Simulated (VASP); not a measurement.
A run of VASP 6.6.1:

INCAR

```
  ALGO = Normal
  EDIFF = 1E-6
  ENCUT = 520
  GGA = PE
  GGA_COMPAT = False
  ISIF = 2
  ISMEAR = 0
  ISPIN = 2
  LASPH = True
  LCHARG = False
  LMAXMIX = 4
  LORBIT = 11
  LREAL = False
  LWAVE = False
  MAGMOM = 0 0 0 0.18 0 0 0 0 0 0.02 0.05 0 0 0.04 0 0.04 0.03 0 0 0.03 0 0.05 0 0.01
  NBANDS = 95
  NELECT = 147.0
  NELM = 200
  NUPDOWN = 1.0
  PREC = Accurate
  SIGMA = 0.01
```

Contents of KPOINTS:

```
Automatic mesh
0
Gamma
  1 1 1
  0.25 0.25 0.25
```

File POSCAR:

```
Hf3Si5O16
1.0
    6.6465279248      0.0000000000      0.0000000000
    0.0000000000      6.6465279248      0.0000000000
    0.0000000000      0.0000000000      6.0147349639
Hf Si O
3 5 16
Direct
    0.0020496821     -0.0001691182     -0.0002398036
   -0.0029839680      0.5027188115      0.2486692115
    0.5014455158      0.0118728314      0.7466378284
    0.4566588030      0.5612009508      0.5423826364
    0.0086722380      0.5042201615      0.7492342598
    0.4986507216     -0.0141048891      0.2507253939
    0.0008160938      0.0025487550      0.4992362198
    0.5016134167      0.4923008416      0.0089326962
    0.0035668549      0.8199321834      0.3177443188
    0.4934169254      0.2967388331      0.8478452744
    0.2043542254      0.5164108655      0.5752216201
    0.6863080895     -0.0184442986      0.0732451389
    0.3155648332     -0.0154906041      0.0693464098
    0.8386623870      0.5045818108      0.5595500975
    0.0049369516      0.1855387421      0.3173540479
    0.4931691974      0.6728321009      0.8076766882
    0.3100566589      0.5100187620      0.1729565497
    0.8171938041     -0.0023557167      0.6807723754
    0.0093263083      0.6893116341      0.9271448064
    0.5013533262      0.1588587266      0.4363154905
    0.0123695661      0.3130776413      0.9213586273
    0.4881142745      0.7959345919      0.4325547272
    0.1838586233     -0.0017122866      0.6808800091
    0.7080020655      0.5090225535      0.1438318588
```

Potentials or basis: VASP PAW PBE potentials, release 64 (Hf_pv, Si, O).

Launch:

```sh
$ cat potpaw_PBE.64/Hf_pv/POTCAR potpaw_PBE.64/Si/POTCAR potpaw_PBE.64/O/POTCAR > POTCAR
$ mpirun -np 1 vasp_std > vasp.out
```

Hardware: 1 thread of Intel Xeon 8481C, with other jobs on the host.

Question: How long does it take, and how much memory?

Answer: Wall time 6.9 min on 1 thread of Intel Xeon 8481C, on a shared host, peak memory 0.5 GiB. Counts: scf iterations 17, k points 4.
